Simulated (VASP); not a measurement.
# TiSO in VASP: a series of runs

TiSO is run at these levels: PBE, r2SCAN; tasks: single point.

Program: VASP 6.6.1. These are calculated values, not measurements. Logs are shortened: lines on timing, memory, paths and dates and some standing lists are left out, and cuts for length are marked.

**1. The cell of the first run**

The cell holds a slab with vacuum, 3 atoms: a = 3.085 Å, b = 3.085 Å, c = 29.964 Å, α = 90.00°, β = 90.00°, γ = 120.00°.

**2. Single point, PBE**

File INCAR:

```
SYSTEM = TiSO
PREC = Accurate ; ENCUT = 520
EDIFF = 1E-6 ; ISMEAR = 0
SIGMA = 0.01 ; LREAL = .False.
LASPH = .True. ; NELM = 120
ALGO = Normal ; ISIF = 2
LWAVE = .False. ; LCHARG = .False.
LDIPOL = .True. ; IDIPOL = 3
DIPOL = 0.5 0.5 0.300 ; GGA = PE
NBANDS = 19 ; GGA_COMPAT = .False.
NELMDL = -8
```

File KPOINTS:

```
Automatic mesh
0
Gamma
  12 12 1
  0 0 0
```

File POSCAR:

```
TiSO
1.0
    3.0848127682      0.0000000000      0.0000000000
   -1.5424063841      2.6715262232      0.0000000000
    0.0000000000      0.0000000000     29.9635167208
Ti O S
1 1 1
Direct
    0.3333333333      0.6666666667      0.3089729230
    0.6666666667      0.3333333333      0.3391070679
    0.6666666667      0.3333333333      0.2530158402
```

Potentials or basis: VASP PAW PBE potentials, release 64 (Ti_sv, O, S).

On the command line:

```sh
$ cat potpaw_PBE.64/Ti_sv/POTCAR potpaw_PBE.64/O/POTCAR potpaw_PBE.64/S/POTCAR > POTCAR
$ mpirun -np 1 vasp_std > vasp.out
```

OUTCAR:

```text
SYSTEM = TiSO
   PREC = Accurate
   ENCUT = 520
   EDIFF = 1E-6
   ISMEAR = 0
   LREAL = .False.
   LASPH = .True.
   NELM = 120
   ISIF = 2
   GGA = PE
   NELMDL = -8

 ion  position               nearest neighbor table
   1  0.333  0.667  0.309-   2 2.00   2 2.00   2 2.00   3 2.45   3 2.45   3 2.45
   2  0.667  0.333  0.339-   1 2.00   1 2.00   1 2.00
   3  0.667  0.333  0.253-   1 2.45   1 2.45   1 2.45

  LATTYP: Found a hexagonal cell.
 ALAT       =     3.0848127682
 C/A-ratio  =     9.7132367415

  Lattice vectors:

 A1 = (   3.0848127682,   0.0000000000,   0.0000000000)
 A2 = (  -1.5424063841,   2.6715262232,   0.0000000000)
 A3 = (   0.0000000000,   0.0000000000,  29.9635167208)

Analysis of symmetry for initial positions (statically):
=====================================================================
 Subroutine PRICEL returns:
 Original cell was already a primitive cell.

 Routine SETGRP: Setting up the symmetry group for a
 hexagonal supercell.

 Subroutine GETGRP returns: Found  6 space group operations
 (whereof  6 operations were pure point group operations)
 out of a pool of 24 trial point group operations.

The static configuration has the point symmetry C_3v.

Analysis of symmetry for dynamics (positions and initial velocities):
=====================================================================
 Subroutine PRICEL returns:
 Original cell was already a primitive cell.

 Routine SETGRP: Setting up the symmetry group for a
 hexagonal supercell.

 Subroutine GETGRP returns: Found  6 space group operations
 (whereof  6 operations were pure point group operations)
 out of a pool of 24 trial point group operations.

The dynamic configuration has the point symmetry C_3v.

 Subroutine INISYM returns: Found  6 space group operations
 (whereof  6 operations are pure point group operations),
 and found     1 'primitive' translations

----------------------------------------------------------------------------------------

                                     Primitive cell

  volume of cell :     246.9341

  direct lattice vectors                    reciprocal lattice vectors
     3.084812768  0.000000000  0.000000000     0.324168783  0.187158934  0.000000000
    -1.542406384  2.671526223  0.000000000     0.000000000  0.374317868  0.000000000
     0.000000000  0.000000000 29.963516721     0.000000000  0.000000000  0.033373920

  length of vectors
     3.084812768  3.084812768 29.963516721     0.374317868  0.374317868  0.033373920

  position of ions in fractional coordinates (direct lattice)
     0.333333333  0.666666667  0.308972923
     0.666666667  0.333333333  0.339107068
     0.666666667  0.333333333  0.253015840

  ion indices of the primitive-cell ions
   primitive index   ion index
                 1           1
                 2           2
                 3           3

----------------------------------------------------------------------------------------

 KPOINTS: Automatic mesh

Automatic generation of k-mesh.
 Grid dimensions read from file:
 generate k-points for:   12   12    1

 Generating k-lattice:

  Cartesian coordinates                     Fractional coordinates (reciprocal lattice)
     0.027014065  0.015596578  0.000000000     0.083333333  0.000000000  0.000000000
     0.000000000  0.031193156  0.000000000     0.000000000  0.083333333  0.000000000
     0.000000000  0.000000000  0.033373920     0.000000000  0.000000000  1.000000000

  Length of vectors
     0.031193156  0.031193156  0.033373920

  Shift w.r.t. Gamma in fractional coordinates (k-lattice)
     0.000000000  0.000000000  0.000000000

 Subroutine IBZKPT returns following result:
 ===========================================

 Found     19 irreducible k-points:

 Following reciprocal coordinates:
            Coordinates               Weight
  0.000000  0.000000  0.000000      1.000000
  0.083333  0.000000  0.000000      6.000000
  0.166667 -0.000000  0.000000      6.000000
  0.250000  0.000000  0.000000      6.000000
  0.333333  0.000000  0.000000      6.000000
  0.416667  0.000000  0.000000      6.000000
[... 11 lines left out ...]
  0.333333  0.250000  0.000000     12.000000
  0.333333  0.333333  0.000000      2.000000
   k-points           NKPTS =     19   k-points in BZ     NKDIM =     19   number of bands    NBANDS=     19
   number of dos      NEDOS =    301   number of ions     NIONS =      3
   total plane-waves  NPLWV = 129024
   dimension x,y,z NGX =    24 NGY =   24 NGZ =  224
   dimension x,y,z NGXF=    48 NGYF=   48 NGZF=  448
   ions per type =               1   1   1
   NGX,Y,Z   is equivalent  to a cutoff of  12.93, 12.93, 12.43 a.u.
   NGXF,Y,Z  is equivalent  to a cutoff of  25.87, 25.87, 24.86 a.u.
 SYSTEM =  TiSO
   PREC   = accura    normal or accurate (medium, high low for compatibility)
   ISTART =      0    job   : 0-new  1-cont  2-samecut
   ICHARG =      2    charge: 1-file 2-atom 10-const
   ISPIN  =      1    spin polarized calculation?
   LNONCOLLINEAR =      F non collinear calculations
   LSORBIT =      F    spin-orbit coupling
   LASPH  =      T    aspherical Exc in radial PAW
   ENCUT  =  520.0 eV  38.22 Ry    6.18 a.u.   5.74  5.74 55.71*2*pi/ulx,y,z
   NELM   =    120;   NELMIN=  2; NELMDL= -8     # of ELM steps
   EDIFF  = 0.1E-05   stopping-criterion for ELM
   LREAL  =      F    real-space projection
   EDIFFG = 0.1E-04   stopping-criterion for IOM
   NSW    =      0    number of steps for IOM
   IBRION =     -1    ionic relax: 0-MD 1-quasi-New 2-CG
   NFREE  =      0    steps in history (QN), initial steepest desc. (CG)
   ISIF   =      2    stress and relaxation
   ISYM   =      2    0-nonsym 1-usesym 2-fastsym
   POTIM  = 0.5000    time-step for ionic-motion
   TEBEG  =    0.0;   TEEND  =   0.0 temperature during run
   PSTRESS=    0.0 pullay stress
   NELECT =      24.0000    total number of electrons
   NUPDOWN=      -1.0000    fix difference up-down
   EMIN   =  10.00;   EMAX   =-10.00  energy-range for DOS
   EFERMI =   0.00;   METHOD = LEGACY
   ISMEAR =     0;   SIGMA  =   0.01  broadening in eV -4-tet -1-fermi 0-gaus
   EFERMI_NEDOS =   21; number of points for ismear=-14 and -15
   IALGO  =     38    algorithm
   IMIX   =      4    mixing-type and parameters
     AMIX     =   0.40;   BMIX     =  1.00
     AMIX_MAG =   1.60;   BMIX_MAG =  1.00
  volume/ion in A,a.u.               =      82.31       555.46
  Fermi-wavevector in a.u.,A,eV,Ry     =   0.752694  1.422385  7.708349  0.566548
  Thomas-Fermi vector in A             =   1.849963
   LORBIT       =      0    0 simple, 1 ext, 2 COOP (PROOUT), +10 PAW based schemes
   GGA     = PE    functional components
   LHFCALC =     F    Hartree Fock is set to
   AEXX    =    0.0000 exact exchange contribution
   IVDW    =     0    specifies the selected vdW correction
   LEPSILON=     F    determine dielectric tensor
   LRPA    =     F    only Hartree local field effects (RPA)
 non-spin polarized calculation
 Gauss-broadening in eV      SIGMA  =   0.01
  energy-cutoff  :      520.00
  volume of cell :      246.93
 maximum number of plane-waves:      6692
 NGX is ok and might be reduce to    24
   NGX = 11   NGY = 11   NGZ =111

 dipolmoment           0.000000      0.000000      0.013540 electrons x Angstroem

 number of electron      23.9999990 magnetization

 dipolmoment           0.000000      0.000000     -0.027806 electrons x Angstroem

 Free energy of the ion-electron system (eV)
  ---------------------------------------------------
  ext. energy  EPLUGINS =         0.00000000
  ---------------------------------------------------
  free energy    TOTEN  =       -22.47923572 eV

  energy without entropy =      -22.47923572  energy(sigma->0) =      -22.47923572

 E-fermi :  -4.0948     XC(G=0):  -2.2258

 val. band max:       -4.1895047555   @ k =   0.0000   0.0000   0.0000
 cond. band min:      -3.5305625843   @ k =   0.3333   0.3333   0.0000
 fundamental gap:      0.6589421711
 Fermi energy:        -4.0948266185

 k-point     1 :       0.0000    0.0000    0.0000
  band No.  band energies     occupation
      1     -61.3691      2.00000
      2     -37.5314      2.00000
      3     -37.5314      2.00000
      4     -37.5222      2.00000
      5     -22.8561      2.00000
      6     -17.1263      2.00000
[... 11 lines left out ...]
     18       0.7608      0.00000
     19       1.7739      0.00000

 k-point     2 :       0.0833    0.0000    0.0000
  band No.  band energies     occupation
      1     -61.3659      2.00000
      2     -37.5633      2.00000
      3     -37.5370      2.00000
      4     -37.5130      2.00000
      5     -22.8216      2.00000
      6     -17.0446      2.00000
[... 11 lines left out ...]
     18       0.9826      0.00000
     19       1.9381      0.00000

 k-point     3 :       0.1667   -0.0000    0.0000
  band No.  band energies     occupation
      1     -61.3572      2.00000
      2     -37.6401      2.00000
      3     -37.5523      2.00000
      4     -37.4971      2.00000
      5     -22.7303      2.00000
      6     -16.8054      2.00000
[... 11 lines left out ...]
     18       1.4895      0.00000
     19       2.3957      0.00000

 k-point     4 :       0.2500    0.0000    0.0000
  band No.  band energies     occupation
      1     -61.3453      2.00000
      2     -37.7423      2.00000
      3     -37.5731      2.00000
      4     -37.4764      2.00000
      5     -22.6130      2.00000
      6     -16.4322      2.00000
[... 11 lines left out ...]
     18       2.2117      0.00000
     19       3.1138      0.00000

 k-point     5 :       0.3333    0.0000    0.0000
  band No.  band energies     occupation
      1     -61.3334      2.00000
      2     -37.8426      2.00000
      3     -37.5938      2.00000
      4     -37.4557      2.00000
      5     -22.5043      2.00000
      6     -15.9852      2.00000
[... 11 lines left out ...]
     18       3.1433      0.00000
     19       3.9576      0.00000

 k-point     6 :       0.4167    0.0000    0.0000
  band No.  band energies     occupation
      1     -61.3247      2.00000
      2     -37.9148      2.00000
      3     -37.6089      2.00000
      4     -37.4406      2.00000
      5     -22.4303      2.00000
      6     -15.5880      2.00000
[... 11 lines left out ...]
     18       3.6506      0.00000
     19       4.3008      0.00000

 k-point     7 :       0.5000    0.0000    0.0000
  band No.  band energies     occupation
      1     -61.3214      2.00000
      2     -37.9411      2.00000
      3     -37.6144      2.00000
      4     -37.4350      2.00000
      5     -22.4044      2.00000
      6     -15.4213      2.00000
[... 11 lines left out ...]
     18       3.4569      0.00000
     19       4.3527      0.00000

 k-point     8 :       0.0833    0.0833    0.0000
  band No.  band energies     occupation
      1     -61.3600      2.00000
      2     -37.6147      2.00000
      3     -37.5489      2.00000
      4     -37.5019      2.00000
      5     -22.7587      2.00000
      6     -16.8840      2.00000
[... 146 lines left out ...]
 k-point    15 :       0.3333    0.1667    0.0000
  band No.  band energies     occupation
      1     -61.3215      2.00000
      2     -37.8932      2.00000
      3     -37.6646      2.00000
      4     -37.4349      2.00000
      5     -22.4015      2.00000
      6     -15.4450      2.00000
[... 11 lines left out ...]
     18       4.0639      0.00000
     19       4.9011      0.00000

 k-point    16 :       0.4167    0.1667    0.0000
  band No.  band energies     occupation
      1     -61.3187      2.00000
      2     -37.9109      2.00000
      3     -37.6747      2.00000
      4     -37.4301      2.00000
      5     -22.3791      2.00000
      6     -15.2961      2.00000
[... 11 lines left out ...]
     18       3.9231      0.00000
     19       5.9992      0.00000

 k-point    17 :       0.2500    0.2500    0.0000
  band No.  band energies     occupation
      1     -61.3215      2.00000
      2     -37.8717      2.00000
      3     -37.6870      2.00000
      4     -37.4348      2.00000
      5     -22.4005      2.00000
      6     -15.4527      2.00000
[... 11 lines left out ...]
     18       4.3602      0.00000
     19       4.7657      0.00000

 k-point    18 :       0.3333    0.2500    0.0000
  band No.  band energies     occupation
      1     -61.3171      2.00000
      2     -37.8807      2.00000
      3     -37.7222      2.00000
      4     -37.4273      2.00000
      5     -22.3647      2.00000
      6     -15.2222      2.00000
[... 11 lines left out ...]
     18       4.3480      0.00000
     19       5.7607      0.00000

 k-point    19 :       0.3333    0.3333    0.0000
  band No.  band energies     occupation
      1     -61.3155      2.00000
      2     -37.8648      2.00000
      3     -37.7547      2.00000
      4     -37.4245      2.00000
      5     -22.3513      2.00000
      6     -15.1369      2.00000
[... 11 lines left out ...]
     18       4.8214      0.00000
     19       5.0527      0.00000

------------------------ aborting loop because EDIFF is reached ----------------------------------------

 vacuum level on the upper side and lower side of the slab       (xc-potential included)        -0.308         0.292

  FORCE on cell =-STRESS in cart. coord.  units (eV):
  Direction    XX          YY          ZZ          XY          YZ          ZX
  --------------------------------------------------------------------------------------
  -------------------------------------------------------------------------------------
  Total        0.5138537      0.5138537      0.5752338      0.0000000      0.0000000      0.0000000
  in kB        3.3340262      3.3340262      3.7322777      0.0000000      0.0000000      0.0000000
  external PRESSURE =       3.4667767 kB  Pullay stress =       0.0000000 kB

 VOLUME and BASIS-vectors are now :
 -----------------------------------------------------------------------------
  energy-cutoff  :      520.00
  volume of cell :      246.93
      direct lattice vectors                 reciprocal lattice vectors
     3.084812768  0.000000000  0.000000000     0.324168783  0.187158934  0.000000000
    -1.542406384  2.671526223  0.000000000     0.000000000  0.374317868  0.000000000
     0.000000000  0.000000000 29.963516721     0.000000000  0.000000000  0.033373920

 POSITION                                       TOTAL-FORCE (eV/Angst)
 -----------------------------------------------------------------------------------
     -0.00000      1.78102      9.25792         0.000000      0.000000      0.040766
      1.54241      0.89051     10.16084        -0.000000      0.000000      0.211069
      1.54241      0.89051      7.58124         0.000000     -0.000000     -0.251835
 -----------------------------------------------------------------------------------
    total drift:                                0.000000     -0.000000     -0.000475

  FREE ENERGIE OF THE ION-ELECTRON SYSTEM (eV)
  ---------------------------------------------------
  free  energy   TOTEN  =       -22.4792357153 eV

  energy  without entropy=      -22.4792357153  energy(sigma->0) =      -22.47923572

 vacuum level on the upper side and lower side of the slab         1.788         2.399
```

Run time: 2.9 min. Hardware: 1 thread of AMD EPYC 7R13 (Zen 3), shared host; peak memory 0.34 GiB.

Results:

```
Free energy            : -22.4792 eV
Largest force          : 0.252 eV/Å
Band gap on the k mesh : 0.66 eV (least direct gap 1.46 eV)
```

Forces on the atoms (eV/Å):
```
Ti   0.000  0.000  0.041
O    0.000  0.000  0.211
S    0.000  0.000 -0.252
```

Levels at points of the mesh, in eV from the valence-band top:
| k point | band 8 | band 9 | band 10 | band 11 | band 12 | band 13 | band 14 | band 15 | band 16 | band 17 |
| --- | --- | --- | --- | --- | --- | --- | --- | --- | --- | --- |
| (0.00, 0.00, 0.00) | -4.48 | -4.48 | -1.74 | 0.00 | 0.00 | 2.29 | 3.31 | 3.31 | 3.69 | 3.69 |
| (0.50, 0.00, 0.00) | -4.47 | -4.11 | -3.93 | -0.95 | -0.66 | 0.85 | 2.58 | 2.72 | 3.68 | 4.36 |

Caveat: semilocal functionals underestimate gaps, and a narrow one can read as zero.

**3. Single point, r2SCAN**

POSCAR is that of step 2.

File INCAR.step1:

```
PREC = Accurate
ENCUT = 580
ISMEAR = 0
SIGMA = 0.01
LREAL = F
LASPH = T
NELM = 120
LDIPOL = T
IDIPOL = 3
DIPOL = 0.5 0.5 0.300
NBANDS = 19
GGA = PE
ALGO = Normal
EDIFF = 1E-5
LWAVE = T
LCHARG = F
GGA_COMPAT = F
NELMDL = -8
```

File INCAR.step2:

```
PREC = Accurate
ENCUT = 580
EDIFF = 1E-6
ISMEAR = 0
SIGMA = 0.01
LREAL = F
LASPH = T
NELM = 120
ALGO = Normal
ISIF = 2
LWAVE = F
LCHARG = F
LDIPOL = T
IDIPOL = 3
DIPOL = 0.5 0.5 0.300
METAGGA = R2SCAN
LMIXTAU = T
NBANDS = 19
ISTART = 1
GGA_COMPAT = F
```

File KPOINTS:

```
Automatic mesh
0
Gamma
  12 12 1
```

Potentials or basis: VASP PAW PBE potentials, release 64 (Ti_sv, O, S).

On the command line:

```sh
$ cat potpaw_PBE.64/Ti_sv/POTCAR potpaw_PBE.64/O/POTCAR potpaw_PBE.64/S/POTCAR > POTCAR
$ cp INCAR.step1 INCAR
$ mpirun -np 1 vasp_std > vasp.out
$ cp INCAR.step2 INCAR
$ mpirun -np 1 vasp_std > vasp.out
```

Wall time 11 min (1 thread of AMD EPYC 7R13 (Zen 3), shared host); peak memory 0.43 GiB.

The run converged. Its results:

| Property | Result |
| --- | --- |
| Free energy | -32.9859 eV |
| Largest force | 0.095 eV/Å |
| Band gap on the k mesh | 0.87 eV (least direct gap 1.77 eV) |

Forces on the atoms (eV/Å):
```
Ti   0.000  0.000 -0.086
O    0.000  0.000  0.095
S    0.000  0.000 -0.009
```

Levels at points of the mesh, in eV from the valence-band top:
```csv
k point,band 9,band 10,band 11,band 12,band 13,band 14,band 15,band 16
"(0.00, 0.00, 0.00)",-4.70,-1.81,0.00,0.00,2.61,3.50,3.50,3.96
"(0.50, 0.00, 0.00)",-4.34,-4.11,-1.01,-0.72,1.09,2.89,2.95,3.91
```

Caveat: the PAW data sets were made with another functional, which shifts forces and pressure a little.
